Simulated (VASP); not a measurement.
# ZnO: single point with r2SCAN

ZnO:

```xyz
4
Lattice="3.3029 0.0000 0.0000 -1.6515 2.8604 0.0000 0.0000 0.0000 4.8996" Properties=species:S:1:pos:R:3 pbc="T T T"
Zn    1.6515    0.9535    2.3906
Zn    0.0000    1.9069   -0.0592
O     1.6515    0.9535    4.3723
O     0.0000    1.9069    1.9226
```

| Item | Value |
| --- | --- |
| Program | VASP 6.6.1 |
| Task | single point |
| Functional | r2SCAN |
| Potentials or basis | VASP PAW PBE potentials, release 64 (Zn, O) |
| Cutoff | 520 eV |
| k mesh | 12 × 12 × 6 |
| Occupations | gaussian, width 0.02 eV |
| Spin | no spin polarisation |
| Dipole correction | no |
| Further INCAR settings | ALGO = Normal; EDIFF = 1e-07; NBANDS = 26 |

```yaml
Pressure: 3.3 GPa
Largest_force: 0.012 eV/Å
Band_gap_on_the_k_mesh: 1.34 eV
```

Forces in eV/Å, atoms in the order of the input:
```
Zn   0.000  0.000  0.012
Zn   0.000  0.000  0.012
O    0.000  0.000 -0.012
O    0.000  0.000 -0.012
```

Stress tensor (GPa, compression positive):
```
1.20 0.00 0.00
0.00 1.20 0.00
0.00 0.00 7.63
```

Levels at points of the mesh, in eV from the valence-band top:
| k point | band 16 | band 17 | band 18 | band 19 | band 20 | band 21 |
| --- | --- | --- | --- | --- | --- | --- |
| (0.00, 0.00, 0.00) | -0.19 | 0.00 | 0.00 | 1.34 | 5.66 | 9.64 |
| (0.50, 0.00, 0.00) | -2.53 | -1.19 | -1.04 | 6.49 | 7.25 | 8.83 |
| (0.00, 0.00, 0.50) | -0.40 | -0.40 | -0.40 | 4.16 | 4.16 | 11.46 |
| (0.50, 0.00, 0.50) | -1.72 | -1.05 | -1.05 | 6.44 | 6.44 | 9.29 |

It took 4.9 min on 1 thread of AMD EPYC 9R45 96-Core Processor (Zen 5), on a shared host, peak memory 0.19 GiB.

Caveat: the stress differs along the axes, from 1 to 8 GPa; the PAW data sets were made with another functional, which shifts forces and pressure a little.
